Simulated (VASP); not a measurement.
# C21O in VASP: further runs, part 2 of 2

VASP 6.6.1.

## (3) Single point, PBE+D3(BJ)

File INCAR:

```
SYSTEM = C21O
ALGO     = Normal         ! electronic algorithm
DIPOL    = 0.5 0.5 0.302
EDIFF    = 1E-6           ! SCF threshold, eV
ENCUT    = 520            ! plane-wave cutoff, eV
GGA      = PE             ! functional
IDIPOL   = 3            
ISIF     = 2              ! what is computed and relaxed
ISMEAR   = 0              ! smearing method
IVDW     = 12             ! dispersion correction
LASPH    = .TRUE.         ! aspherical terms in the spheres
LCHARG   = .FALSE.        ! write CHGCAR
LDIPOL   = .TRUE.       
LREAL    = Auto         
LWAVE    = .FALSE.        ! write WAVECAR
NBANDS   = 62             ! bands
NELM     = 80             ! most SCF steps
PREC     = Accurate       ! precision mode
SIGMA    = 0.05           ! smearing width, eV
```

File KPOINTS:

```
k-points
0
G
  5 8 1
  0 0 0
```

File POSCAR:

```
C21O
1.0
    5.0304222913      0.0000000000      0.0000000000
    0.0000000000      3.5570457144      0.0000000000
    0.0000000000      0.0000000000     23.4251415636
C O
21 1
Direct
    0.2500000000      0.0000000000      0.1707567055
    0.7500000000      0.0000000000      0.1707567055
    0.0000000000      0.2500000000      0.1707567055
    0.5000000000      0.2500000000      0.1707567055
    0.0000000000      0.5000000000      0.2244428517
    0.5000000000      0.5000000000      0.2244428517
    0.2500000000      0.7500000000      0.2244428517
    0.7500000000      0.7500000000      0.2244428517
    0.2500000000      0.0023818349      0.2779881475
    0.7500000000      0.0023818349      0.2779881475
    0.0000000000      0.2476181651      0.2779881475
    0.5000000000      0.2476181651      0.2779881475
    0.0000000000      0.5094747643      0.3331640773
    0.5000000000      0.5094747643      0.3331640773
    0.2500000000      0.7405252357      0.3331640773
    0.7500000000      0.7405252357      0.3331640773
    0.2500000000      0.0286707462      0.3788724836
    0.7500000000      0.0286707462      0.3788724836
    0.0000000000      0.2213292538      0.3788724836
    0.5000000000      0.2213292538      0.3788724836
    0.3750000000      0.5286707462      0.5731082362
    0.3750000000      0.5286707462      0.5240156833
```

Potentials or basis: VASP PAW PBE potentials, release 64 (C, O).

Run with:

```sh
> cat potpaw_PBE.64/C/POTCAR potpaw_PBE.64/O/POTCAR > POTCAR
> mpirun -np 1 vasp_std > vasp.out
```

OUTCAR:

```text
SYSTEM = C21O
   EDIFF = 1E-6
   ENCUT = 520
   GGA = PE
   ISIF = 2
   ISMEAR = 0
   IVDW = 12
   LASPH = .TRUE.
   LREAL = Auto
   NELM = 80
   PREC = Accurate
 IVDW          = 12

 ion  position               nearest neighbor table
   1  0.250  0.000  0.171-   3 1.54   4 1.54   7 1.54
   2  0.750  0.000  0.171-   3 1.54   4 1.54   8 1.54
   3  0.000  0.250  0.171-   1 1.54   2 1.54   5 1.54
   4  0.500  0.250  0.171-   1 1.54   2 1.54   6 1.54
   5  0.000  0.500  0.224-   7 1.54   8 1.54   3 1.54  11 1.54
   6  0.500  0.500  0.224-   7 1.54   8 1.54   4 1.54  12 1.54
   7  0.250  0.750  0.224-   5 1.54   6 1.54   1 1.54   9 1.54
   8  0.750  0.750  0.224-   5 1.54   6 1.54   2 1.54  10 1.54
   9  0.250  0.002  0.278-  11 1.53  12 1.53   7 1.54  15 1.59
  10  0.750  0.002  0.278-  11 1.53  12 1.53   8 1.54  16 1.59
  11  0.000  0.248  0.278-   9 1.53  10 1.53   5 1.54  13 1.59
  12  0.500  0.248  0.278-   9 1.53  10 1.53   6 1.54  14 1.59
  13  0.000  0.509  0.333-  19 1.48  16 1.50  15 1.50  11 1.59
  14  0.500  0.509  0.333-  20 1.48  16 1.50  15 1.50  12 1.59
  15  0.250  0.741  0.333-  17 1.48  14 1.50  13 1.50   9 1.59
  16  0.750  0.741  0.333-  18 1.48  14 1.50  13 1.50  10 1.59
[... 1498 lines left out ...]
     57       6.9617      0.00000
 [bands above 57 left out]

------------------------ aborting loop because EDIFF is reached ----------------------------------------

 vacuum level on the upper side and lower side of the slab       (xc-potential included)        -0.185         0.172

 Edisp (eV)   -3.09703

 E8    (eV) :    -0.9279

  FORCE on cell =-STRESS in cart. coord.  units (eV):
  Direction    XX          YY          ZZ          XY          YZ          ZX
  --------------------------------------------------------------------------------------
  -------------------------------------------------------------------------------------
  Total      -8.24973    11.26388    -5.53745    -0.00034     0.01248    -0.00337
  in kB     -31.53363    43.05487   -21.16628    -0.00130     0.04770    -0.01290
  external pressure =       -3.22 kB  Pullay stress =        0.00 kB

 VOLUME and BASIS-vectors are now :
 -----------------------------------------------------------------------------
  energy-cutoff  :      520.00
  volume of cell :      419.16
      direct lattice vectors                 reciprocal lattice vectors
     5.030422291  0.000000000  0.000000000     0.198790468  0.000000000  0.000000000
     0.000000000  3.557045714  0.000000000     0.000000000  0.281132175  0.000000000
     0.000000000  0.000000000 23.425141564     0.000000000  0.000000000  0.042689176

 POSITION                                       TOTAL-FORCE (eV/Angst)
 -----------------------------------------------------------------------------------
      1.25761      0.00000      4.00000        -0.000512      4.259424      0.938648
      3.77282      0.00000      4.00000         0.000163      4.258707      0.940505
      0.00000      0.88926      4.00000        -0.000039     -4.260132      0.940801
      2.51521      0.88926      4.00000         0.000389     -4.260038      0.937996
      0.00000      1.77852      5.25761        -0.000257      1.061315     -0.983233
      2.51521      1.77852      5.25761         0.000442      1.062769     -0.979383
[... 14 lines left out ...]
      1.88641      1.88051     13.42514         0.000361      0.007678     -0.734005
      1.88641      1.88051     12.27514        -0.001479      0.008739      0.700685
 -----------------------------------------------------------------------------------
    total drift:                               -0.000001      0.012285     -0.009217

  FREE ENERGIE OF THE ION-ELECTRON SYSTEM (eV)
  ---------------------------------------------------
  free  energy   TOTEN  =      -186.4370022611 eV

  energy  without entropy=     -186.4318906144  energy(sigma->0) =     -186.43444644

 vacuum level on the upper side and lower side of the slab         4.549         4.914
```

OSZICAR:

```text
N       E                     dE             d eps       ncg     rms          rms(c)
DAV:   1     0.691899796545E+03    0.69190E+03   -0.40657E+04  2604   0.123E+03
DAV:   2    -0.104378578620E+03   -0.79628E+03   -0.76681E+03  3630   0.300E+02
DAV:   3    -0.188728610249E+03   -0.84350E+02   -0.83349E+02  3048   0.997E+01
[... 18 lines left out ...]
DAV:  22    -0.183339934170E+03   -0.39746E-04   -0.34766E-06  2362   0.736E-03    0.222E-03
DAV:  23    -0.183339956785E+03   -0.22616E-04   -0.13472E-06  2304   0.398E-03    0.123E-03
DAV:  24    -0.183339966832E+03   -0.10046E-04   -0.45459E-07  2162   0.260E-03    0.622E-04
DAV:  25    -0.183339969138E+03   -0.23062E-05   -0.13808E-07  2032   0.127E-03    0.448E-04
DAV:  26    -0.183339969755E+03   -0.61766E-06   -0.62253E-08  1986   0.852E-04
   1 F= -.18643700E+03 E0= -.18643445E+03  d E =-.511165E-02
```

stdout:

```text
POSCAR found type information on POSCAR C O
 POSCAR found :  2 types and      22 ions
 scaLAPACK will be used
 LDA part: xc-table for (Slater+PW92), standard interpolation
 POSCAR, INCAR and KPOINTS ok, starting setup
 FFT: planning ... GRIDC
 FFT: planning ... GRID_SOFT
 FFT: planning ... GRID
 WAVECAR not read
 entering main loop
```

It took 29 min on 1 thread of Intel Xeon 6975P-C (Granite Rapids), shared host; peak memory 0.66 GiB.

Results:

| Quantity | Value |
| --- | --- |
| Free energy | -186.4370 eV |
| Largest force | 4.363 eV/Å |
| Band gap on the k mesh | zero (bands 45 and 46 overlap by 0.03 eV) |
| Dispersion energy per atom | -0.141 eV |

Forces in eV/Å, atoms in the order of the input:
```
C   -0.001  4.259  0.939
C    0.000  4.259  0.941
C    0.000 -4.260  0.941
C    0.000 -4.260  0.938
C    0.000  1.061 -0.983
C    0.000  1.063 -0.979
C    0.000 -1.063 -0.980
C    0.000 -1.062 -0.983
C    0.000 -0.014  0.008
C    0.000 -0.014  0.014
C    0.000  0.013  0.014
C    0.000  0.011  0.008
C    0.002  0.005 -0.012
C   -0.002  0.004 -0.001
C    0.003 -0.002 -0.004
C   -0.003 -0.006 -0.014
C    0.000  0.000  0.046
C   -0.005 -0.004  0.060
C    0.005  0.003  0.055
C    0.002 -0.009  0.025
C    0.000  0.008 -0.734
O   -0.001  0.009  0.701
```

Levels at points of the mesh, in eV from the Fermi level:
| k point | band 43 | band 44 | band 45 | band 46 | band 47 | band 48 |
| --- | --- | --- | --- | --- | --- | --- |
| (0.00, 0.00, 0.00) | -0.71 | -0.71 | -0.04 | -0.04 | 0.13 | 1.51 |
| (0.00, 0.50, 0.00) | -0.37 | -0.16 | -0.16 | 0.14 | 0.64 | 0.65 |

## (4) Single point, PBE+D3(BJ)

INCAR: that of step 3 with these lines changed.

```diff
@@ -16,3 +16,3 @@
 NBANDS   = 62             ! bands
-NELM     = 80             ! most SCF steps
+NELM     = 60             ! most SCF steps
 PREC     = Accurate       ! precision mode
```

KPOINTS is that of step 3.

POSCAR: that of step 3 with these lines changed.

```diff
@@ -28,3 +28,3 @@
     0.5000000000      0.2213292538      0.3788724836
-    0.3750000000      0.5286707462      0.5731082362
-    0.3750000000      0.5286707462      0.5240156833
+    0.3750000000      0.2786707462      0.5731082362
+    0.3750000000      0.2786707462      0.5240156833
```

Potentials or basis: VASP PAW PBE potentials, release 64 (C, O).

Run with:

```sh
> cat potpaw_PBE.64/C/POTCAR potpaw_PBE.64/O/POTCAR > POTCAR
> mpirun -np 1 vasp_std > vasp.out
```

OUTCAR:

```text
SYSTEM = C21O
   EDIFF = 1E-6
   ENCUT = 520
   GGA = PE
   ISIF = 2
   ISMEAR = 0
   IVDW = 12
   LASPH = .TRUE.
   LREAL = Auto
   NELM = 60
   PREC = Accurate
 IVDW          = 12

 ion  position               nearest neighbor table
   1  0.250  0.000  0.171-   3 1.54   4 1.54   7 1.54
   2  0.750  0.000  0.171-   3 1.54   4 1.54   8 1.54
   3  0.000  0.250  0.171-   1 1.54   2 1.54   5 1.54
   4  0.500  0.250  0.171-   1 1.54   2 1.54   6 1.54
   5  0.000  0.500  0.224-   7 1.54   8 1.54   3 1.54  11 1.54
   6  0.500  0.500  0.224-   7 1.54   8 1.54   4 1.54  12 1.54
   7  0.250  0.750  0.224-   5 1.54   6 1.54   1 1.54   9 1.54
   8  0.750  0.750  0.224-   5 1.54   6 1.54   2 1.54  10 1.54
   9  0.250  0.002  0.278-  11 1.53  12 1.53   7 1.54  15 1.59
  10  0.750  0.002  0.278-  11 1.53  12 1.53   8 1.54  16 1.59
  11  0.000  0.248  0.278-   9 1.53  10 1.53   5 1.54  13 1.59
  12  0.500  0.248  0.278-   9 1.53  10 1.53   6 1.54  14 1.59
  13  0.000  0.509  0.333-  19 1.48  16 1.50  15 1.50  11 1.59
  14  0.500  0.509  0.333-  20 1.48  16 1.50  15 1.50  12 1.59
  15  0.250  0.741  0.333-  17 1.48  14 1.50  13 1.50   9 1.59
  16  0.750  0.741  0.333-  18 1.48  14 1.50  13 1.50  10 1.59
  17  0.250  0.029  0.379-  19 1.43  20 1.43  15 1.48
  18  0.750  0.029  0.379-  19 1.43  20 1.43  16 1.48
  19  0.000  0.221  0.379-  17 1.43  18 1.43  13 1.48
  20  0.500  0.221  0.379-  17 1.43  18 1.43  14 1.48
  21  0.375  0.279  0.573-  22 1.15
  22  0.375  0.279  0.524-  21 1.15

  LATTYP: Found a simple orthorhombic cell.
 ALAT       =     3.5570457144
 B/A-ratio  =     1.4142135624
 C/A-ratio  =     6.5855610089

  Lattice vectors:

 A1 = (   0.0000000000,  -3.5570457144,   0.0000000000)
 A2 = (   5.0304222913,   0.0000000000,   0.0000000000)
 A3 = (   0.0000000000,   0.0000000000,  23.4251415636)

Analysis of symmetry for initial positions (statically):
=====================================================================
 Subroutine PRICEL returns:
 Original cell was already a primitive cell.

 Routine SETGRP: Setting up the symmetry group for a
 simple orthorhombic supercell.

 Subroutine GETGRP returns: Found  1 space group operations
 (whereof  1 operations were pure point group operations)
 out of a pool of  8 trial point group operations.

The static configuration has the point symmetry C_1 .

Analysis of symmetry for dynamics (positions and initial velocities):
=====================================================================
 Subroutine PRICEL returns:
 Original cell was already a primitive cell.

 Routine SETGRP: Setting up the symmetry group for a
 simple orthorhombic supercell.

 Subroutine GETGRP returns: Found  1 space group operations
 (whereof  1 operations were pure point group operations)
 out of a pool of  8 trial point group operations.

The dynamic configuration has the point symmetry C_1 .

 Subroutine INISYM returns: Found  1 space group operations
 (whereof  1 operations are pure point group operations),
 and found     1 'primitive' translations

----------------------------------------------------------------------------------------

                                     Primitive cell

  volume of cell :     419.1564

  direct lattice vectors                    reciprocal lattice vectors
[... 107 lines left out ...]
   total plane-waves  NPLWV = 201600
   dimension x,y,z NGX =    40 NGY =   28 NGZ =  180
   dimension x,y,z NGXF=    80 NGYF=   56 NGZF=  360
   ions per type =              21   1
   NGX,Y,Z   is equivalent  to a cutoff of  13.22, 13.09, 12.77 a.u.
   NGXF,Y,Z  is equivalent  to a cutoff of  26.44, 26.17, 25.55 a.u.
 SYSTEM =  C21O
   PREC   = accura    normal or accurate (medium, high low for compatibility)
   ISTART =      0    job   : 0-new  1-cont  2-samecut
   ICHARG =      2    charge: 1-file 2-atom 10-const
   ISPIN  =      1    spin polarized calculation?
   LNONCOLLINEAR =      F non collinear calculations
   LSORBIT =      F    spin-orbit coupling
   LASPH  =      T    aspherical Exc in radial PAW
   ENCUT  =  520.0 eV  38.22 Ry    6.18 a.u.   9.35  6.61 43.56*2*pi/ulx,y,z
   NELM   =     60;   NELMIN=  2; NELMDL= -5     # of ELM steps
   EDIFF  = 0.1E-05   stopping-criterion for ELM
   LREAL  =      T    real-space projection
   EDIFFG = 0.1E-04   stopping-criterion for IOM
   NSW    =      0    number of steps for IOM
   IBRION =     -1    ionic relax: 0-MD 1-quasi-New 2-CG
   NFREE  =      0    steps in history (QN), initial steepest desc. (CG)
   ISIF   =      2    stress and relaxation
   ISYM   =      2    0-nonsym 1-usesym 2-fastsym
   POTIM  = 0.5000    time-step for ionic-motion
   TEBEG  =    0.0;   TEEND  =   0.0 temperature during run
   PSTRESS=    0.0 pullay stress
   NELECT =      90.0000    total number of electrons
   NUPDOWN=      -1.0000    fix difference up-down
   EMIN   =  10.00;   EMAX   =-10.00  energy-range for DOS
   EFERMI =   0.00;   METHOD = LEGACY
   ISMEAR =     0;   SIGMA  =   0.05  broadening in eV -4-tet -1-fermi 0-gaus
   EFERMI_NEDOS =   21; number of points for ismear=-14 and -15
   IALGO  =     38    algorithm
   IMIX   =      4    mixing-type and parameters
     AMIX     =   0.40;   BMIX     =  1.00
     AMIX_MAG =   1.60;   BMIX_MAG =  1.00
  volume/ion in A,a.u.               =      19.05       128.57
  Fermi-wavevector in a.u.,A,eV,Ry     =   0.980310  1.852518 13.075315  0.961009
  Thomas-Fermi vector in A             =   2.111231
   LORBIT       =      0    0 simple, 1 ext, 2 COOP (PROOUT), +10 PAW based schemes
   GGA     = PE    functional components
   LHFCALC =     F    Hartree Fock is set to
   AEXX    =    0.0000 exact exchange contribution
   IVDW    =    12    specifies the selected vdW correction
   LEPSILON=     F    determine dielectric tensor
   LRPA    =     F    only Hartree local field effects (RPA)
 non-spin polarized calculation
 Gauss-broadening in eV      SIGMA  =   0.05
  energy-cutoff  :      520.00
  volume of cell :      419.16
 maximum number of plane-waves:     11336
 NGX is ok and might be reduce to    40

 dipolmoment           0.000000      0.000000      0.116821 electrons x Angstroem

 number of electron      90.0000002 magnetization

 dipolmoment           0.000000      0.000000     -0.037425 electrons x Angstroem

 Free energy of the ion-electron system (eV)
  ---------------------------------------------------
  ext. energy  EPLUGINS =         0.00000000
  ---------------------------------------------------
  free energy    TOTEN  =      -183.33217476 eV

  energy without entropy =     -183.32709639  energy(sigma->0) =     -183.32963558

 E-fermi :  -1.1009     XC(G=0):  -5.1971

 val. band max:       -1.1151987046   @ k =   0.4000   0.5000   0.0000
 cond. band min:      -1.0579939208   @ k =   0.4000   0.5000   0.0000
 fundamental gap:      0.0572047839
 Fermi energy:        -1.1009422401

 k-point     1 :       0.0000    0.0000    0.0000
  band No.  band energies     occupation
      1     -25.0804      2.00000
      2     -22.6204      2.00000
      3     -20.7463      2.00000
      4     -18.1739      2.00000
      5     -18.1737      2.00000
      6     -17.7084      2.00000
[... 1249 lines left out ...]
     56       6.8303      0.00000
     57       7.0769      0.00000
 [bands above 57 left out]

------------------------ aborting loop because EDIFF is reached ----------------------------------------

 vacuum level on the upper side and lower side of the slab       (xc-potential included)        -0.192         0.178

 Edisp (eV)   -3.09738

 E8    (eV) :    -0.9281

  FORCE on cell =-STRESS in cart. coord.  units (eV):
  Direction    XX          YY          ZZ          XY          YZ          ZX
  --------------------------------------------------------------------------------------
  -------------------------------------------------------------------------------------
  Total      -8.24720    11.23898    -5.42135     0.00585     0.01948    -0.00531
  in kB     -31.52399    42.95969   -20.72250     0.02237     0.07445    -0.02028
  external pressure =       -3.10 kB  Pullay stress =        0.00 kB

 VOLUME and BASIS-vectors are now :
 -----------------------------------------------------------------------------
  energy-cutoff  :      520.00
  volume of cell :      419.16
      direct lattice vectors                 reciprocal lattice vectors
     5.030422291  0.000000000  0.000000000     0.198790468  0.000000000  0.000000000
     0.000000000  3.557045714  0.000000000     0.000000000  0.281132175  0.000000000
     0.000000000  0.000000000 23.425141564     0.000000000  0.000000000  0.042689176

 POSITION                                       TOTAL-FORCE (eV/Angst)
 -----------------------------------------------------------------------------------
      1.25761      0.00000      4.00000         0.000267      4.258660      0.939021
      3.77282      0.00000      4.00000         0.001570      4.259213      0.940194
      0.00000      0.88926      4.00000        -0.001380     -4.260820      0.940650
      2.51521      0.88926      4.00000        -0.000457     -4.259023      0.938018
      0.00000      1.77852      5.25761        -0.000264      1.060963     -0.983646
      2.51521      1.77852      5.25761         0.000285      1.062201     -0.979037
[... 14 lines left out ...]
      1.88641      0.99124     13.42514         0.000594      0.007031     -0.731363
      1.88641      0.99124     12.27514        -0.002365      0.012062      0.726834
 -----------------------------------------------------------------------------------
    total drift:                                0.000004      0.012295     -0.009219

  FREE ENERGIE OF THE ION-ELECTRON SYSTEM (eV)
  ---------------------------------------------------
  free  energy   TOTEN  =      -186.4295544174 eV

  energy  without entropy=     -186.4244760473  energy(sigma->0) =     -186.42701523

 vacuum level on the upper side and lower side of the slab         4.542         4.920
```

Wall time 29 min (1 thread of Intel Xeon 6975P-C (Granite Rapids), shared host); peak memory 0.67 GiB.

Results:

```yaml
Free_energy: -186.4296 eV
Largest_force: 4.363 eV/Å
Band_gap_on_the_k_mesh: zero (bands 45 and 46 overlap by 0.03 eV)
Dispersion_energy_per_atom: -0.141 eV
```

Forces on the atoms (eV/Å):
```
C    0.000  4.259  0.939
C    0.002  4.259  0.940
C   -0.001 -4.261  0.941
C    0.000 -4.259  0.938
C    0.000  1.061 -0.984
C    0.000  1.062 -0.979
C    0.000 -1.063 -0.979
C    0.000 -1.062 -0.983
C    0.000 -0.015  0.006
C    0.000 -0.015  0.014
C    0.000  0.013  0.014
C    0.000  0.011  0.007
C    0.003  0.006 -0.012
C   -0.002  0.002 -0.002
C    0.003  0.002 -0.008
C   -0.004 -0.006 -0.015
C   -0.005 -0.006  0.040
C   -0.009 -0.004  0.062
C    0.008  0.002  0.055
C    0.008 -0.007  0.010
C    0.001  0.007 -0.731
O   -0.002  0.012  0.727
```

Levels at points of the mesh, in eV from the Fermi level:
| k point | band 43 | band 44 | band 45 | band 46 | band 47 | band 48 |
| --- | --- | --- | --- | --- | --- | --- |
| (0.00, 0.00, 0.00) | -0.71 | -0.71 | -0.04 | -0.04 | 0.13 | 1.51 |
| (0.00, 0.50, 0.00) | -0.37 | -0.16 | -0.16 | 0.14 | 0.64 | 0.65 |

## (5) Summary

| cell | gap on the mesh (eV) | largest force (eV/Å) |
| --- | --- | --- |
| as given, atomic positions A | none | 4.36 |
| as given, atomic positions B | none | 4.36 |
| as given, atomic positions C | none | 4.36 |

Alike in all rows: task single point; level PBE+D3(BJ); potentials or basis VASP PAW PBE potentials, release 64 (C, O); no spin polarisation; k mesh 5 × 8 × 1; cutoff (eV) 520; smearing gaussian 0.05 eV.

Total energies depend on the potentials used, so only differences within one code and one set of settings carry meaning.

The gap in the log of VASP goes by the Fermi energy; the results here count the filled bands.